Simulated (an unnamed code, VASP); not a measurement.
## One calculation of Cu, two programs

File INCAR:

```
PREC = Accurate
ENCUT = 820
EDIFF = 1E-7
ISMEAR = -1
SIGMA = 0.05
LREAL = False
LASPH = True
NELM = 120
ALGO = Normal
ISIF = 3
LWAVE = False
LCHARG = False
GGA = CA
IBRION = 2
NSW = 60
EDIFFG = -0.005
GGA_COMPAT = False
NELMIN = 4
```

The input KPOINTS:

```
regular mesh
0
Gamma
  21 21 21
```

File POSCAR:

```
Cu
1.0
    0.0000000000      1.8074791684      1.8074791684
    1.8074791684      0.0000000000      1.8074791684
    1.8074791684      1.8074791684      0.0000000000
Cu
1
Direct
    0.0000000000      0.0000000000      0.0000000000
```

Input for the unnamed code:

```yaml
crystal:
  lattice:
    - [0.0, 1.8074791684, 1.8074791684]
    - [1.8074791684, 0.0, 1.8074791684]
    - [1.8074791684, 1.8074791684, 0.0]
  atoms:
    - { symbol: Cu, position: [0.0, 0.0, 0.0] }
kpoints:
  mp_grid: { grid: [21, 21, 21] }
scf:
  occupations: { method: fermi_dirac, width: 0.05 }
hamiltonian:
  xc: lda
  pseudopotentials: { kind: paw }
output:
  forces: true
  stress: true
relax:
  f_tol: 0.005
  max_steps: 40
  cell: {}
```

Alike in both runs: task relaxation of cell and atoms; functional LDA; k mesh 21 × 21 × 21; occupations fermi-dirac, width 0.05 eV; no spin polarisation.

```csv
,VASP,unnamed code
version,VASP 6.6.1,unnamed code
potentials or method,"VASP PAW LDA potentials, release 64 (Cu_sv_GW)","PAW with the unnamed code's default frozen-core files, scalar-relativistic"
plane-wave cutoff (eV),820,420
valence electrons in the cell,19,19
```

```csv
,VASP,unnamed code,unnamed code less VASP
relaxed volume (Å³/atom),10.89,10.88,-0.005
relaxed length of the cell vector where the two differ most in proportion (Å),2.488,2.487,-0.0004
```

LDA's correlation is that of Perdew and Zunger in VASP and of Perdew and Wang (1992) in the unnamed code.

Time and hardware:

|  | unnamed code | VASP |
| --- | --- | --- |
| wall time | 7.2 s | not given |
| run on | 2 threads | 1 core |
| processor | Arm Neoverse V2 | Intel Xeon 6975P-C (Granite Rapids) |
| launch command | `dft run input.yaml --threads 2 --pin off --max-ram 4096MiB --backend cpu --events-out ev --progress --plain --runs-dir out` | `mpirun -np 1 vasp_std > vasp.out` |

Each run was timed once on a host shared with other jobs, which can slow it. The unnamed code's time covers its whole relaxation, of 6 steps. The unnamed code was a development build.
